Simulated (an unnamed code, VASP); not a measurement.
# Cd in VASP and in the unnamed code

```
Cd
1.0
     3.00439    0.00000    0.00000
    -1.50219    2.60188    0.00000
     0.00000    0.00000    5.90561
Cd
2
Direct
  0.33333 0.66667 0.25000
  0.66667 0.33333 0.75000
```

Alike in both runs: functional PBE; k mesh 20 × 20 × 9; occupations fermi-dirac, width 0.05 eV; no spin polarisation.

The unnamed code relaxed the structure, and its values are those at the end. VASP's run is a single point on that final structure, the one shown.

|  | VASP | unnamed code |
| --- | --- | --- |
| version | VASP 6.6.1 | unnamed code |
| potentials or method | VASP PAW PBE potentials, release 64 (Cd) | PAW with the unnamed code's default frozen-core files, scalar-relativistic |
| plane-wave cutoff (eV) | 520 | 420 |
| valence electrons in the cell | 24 | 40 |

VASP gave:

```
pressure (GPa) : 0.3
```

Q: Which values does the unnamed code return?

A: Pressure (GPa): 0.0.

VASP's potentials hold 24 valence electrons a cell and the unnamed code's 40, so a difference there can come from the potentials and not from the codes.

How long it took:

- unnamed code: 50 s of wall time on 1 thread of an Arm Neoverse V2, started by `dft run input.yaml --threads 1 --pin off --max-ram 3072MiB --backend cpu --events-out ev --progress --plain --runs-dir out`.

Each time is that of a single run on a shared host, so it is rough. The unnamed code's time covers its whole relaxation, of 8 steps. The unnamed code was a development build.
